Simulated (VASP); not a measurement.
Wanted: the native input for a VASP 6.6.1 run.

| Quantity | Value |
| --- | --- |
| Task | single point |
| Functional | HSE06 |
| Potentials or basis | VASP PAW PBE potentials, release 64 (K_sv, Ta_pv, O) |
| Cutoff | 520 eV |
| k mesh | 4 × 4 × 4 |
| Occupations | gaussian, width 0.01 eV |
| Spin | no spin polarisation |
| Dipole correction | no |
| Grid for exact exchange (PRECFOCK) | Fast |
| Further INCAR settings | ALGO = Normal; EDIFF = 1e-06; NBANDS = 27 |
| Share of exact exchange | 0.25 |
| Screening parameter | 0.2079 1/Å |

The system is KTaO3.

```
K Ta O
1.0
     3.91033    0.00000    0.00000
     0.00000    3.91033    0.00000
     0.00000    0.00000    3.91033
K Ta O
1 1 3
Direct
  0.00000 0.00000 0.00000
  0.50000 0.50000 0.50000
  0.50000 0.50000 0.00000
  0.50000 0.00000 0.50000
  0.00000 0.50000 0.50000
```

This cell differs from its parent crystal: strain -2.0%.

The input as run:

POSCAR

```
KTaO3
1.0
    3.9103284809      0.0000000000      0.0000000000
    0.0000000000      3.9103284809      0.0000000000
    0.0000000000      0.0000000000      3.9103284809
K Ta O
1 1 3
Direct
    0.0000000000      0.0000000000      0.0000000000
    0.5000000000      0.5000000000      0.5000000000
    0.5000000000      0.5000000000      0.0000000000
    0.5000000000      0.0000000000      0.5000000000
    0.0000000000      0.5000000000      0.5000000000
```

INCAR.step1

```
PREC = Accurate
ENCUT = 520
EDIFF = 1E-5
ISMEAR = 0
SIGMA = 0.01
LREAL = F
LASPH = T
NELM = 80
ALGO = Normal
ISIF = 2
LWAVE = T
LCHARG = F
NBANDS = 27
GGA = PE
```

INCAR.step2

```
PREC = Accurate
ENCUT = 520
EDIFF = 1E-6
ISMEAR = 0
SIGMA = 0.01
LREAL = F
LASPH = T
NELM = 80
ALGO = Normal
ISIF = 2
LWAVE = F
LCHARG = F
GGA = PE
LHFCALC = T
HFSCREEN = 0.2079
PRECFOCK = Fast
NBANDS = 27
ISTART = 1
```

KPOINTS

```
regular mesh
0
Gamma
  4 4 4
```

Potentials or basis: VASP PAW PBE potentials, release 64 (K_sv, Ta_pv, O).

Run with:

```bash
$ cat potpaw_PBE.64/K_sv/POTCAR potpaw_PBE.64/Ta_pv/POTCAR potpaw_PBE.64/O/POTCAR > POTCAR
$ cp INCAR.step1 INCAR
$ mpirun -np 1 vasp_std > vasp.out
$ cp INCAR.step2 INCAR
$ mpirun -np 1 vasp_std > vasp.out
```

It gave:

- Pressure: 14.4 GPa
- Band gap on the k mesh: 3.64 eV (least direct gap 4.27 eV)

Caveat: the cell differs from its parent crystal (strain -2.0%); the cell stands under pressure; the PAW data sets were made with another functional, which shifts forces and pressure a little; spin-orbit coupling is left out, which moves the levels of the heavy elements.

Wall time 5.8 min on 1 thread of AMD EPYC 9R45 96-Core Processor (Zen 5), on a shared host, peak memory 0.26 GiB.
